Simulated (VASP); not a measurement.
Input of a VASP 6.6.1 run:

INCAR

```
SYSTEM = Ti3Al5
ALGO = Normal
EDIFF = 1E-6
ENCUT = 500
GGA = PS
GGA_COMPAT = .FALSE.
ISIF = 2
ISMEAR = 0
LASPH = .TRUE.
LCHARG = .FALSE.
LREAL = .FALSE.
LWAVE = .FALSE.
NBANDS = 36
NELM = 120
PREC = Accurate
SIGMA = 0.15
```

The input KPOINTS:

```
k-points
0
G
  10 10 6
  0 0 0
```

File POSCAR:

```
Ti3Al5
1.0
    3.8854354518      0.0000000000      0.0000000000
    0.0000000000      4.0017892621      0.0000000000
    0.0000000000      0.0000000000      8.0524372240
Ti Al
3 5
Direct
    0.0000000000      0.5000000000      0.2646132917
    0.0000000000      0.5000000000      0.7353867083
    0.5000000000      0.5000000000      0.0000000000
   -0.0074296726     -0.0072136516     -0.0035849411
   -0.0074296726     -0.0072136516      0.4964150589
    0.4925703274      0.4927863484      0.4964150589
    0.4925703274     -0.0072136516      0.2381177986
    0.4925703274     -0.0072136516      0.7547123192
```

Potentials or basis: VASP PAW PBE potentials, release 64 (Ti_sv, Al).

The run is started by

```bash
$ cat potpaw_PBE.64/Ti_sv/POTCAR potpaw_PBE.64/Al/POTCAR > POTCAR
$ mpirun -np 1 vasp_std > vasp.out
```

Q: Estimate the pressure.

A: 0.1 GPa.

Q: Estimate the band gap on the k mesh.

A: Zero (an odd number of electrons rules out a gap without spin polarisation).

Forces on the atoms (eV/Å):
```
Ti  -0.244 -0.234 -0.225
Ti  -0.235 -0.231 -0.193
Ti  -0.154 -0.210 -0.147
Al   0.150  0.165  0.084
Al   0.041  0.139  0.146
Al   0.175  0.043  0.151
Al   0.131  0.169  0.099
Al   0.136  0.161  0.085
```

Caveat: the cell differs from its parent crystal (all Al atoms moved -0.050 Å, as atom 4 along Cartesian [1 1 1]); the PAW data sets were made with another functional, which shifts forces and pressure a little.

The PBEsol single point behind this (8 atoms in its input) took 34 min of wall time on one MPI rank of AMD EPYC 7R13. The host was shared with other jobs.
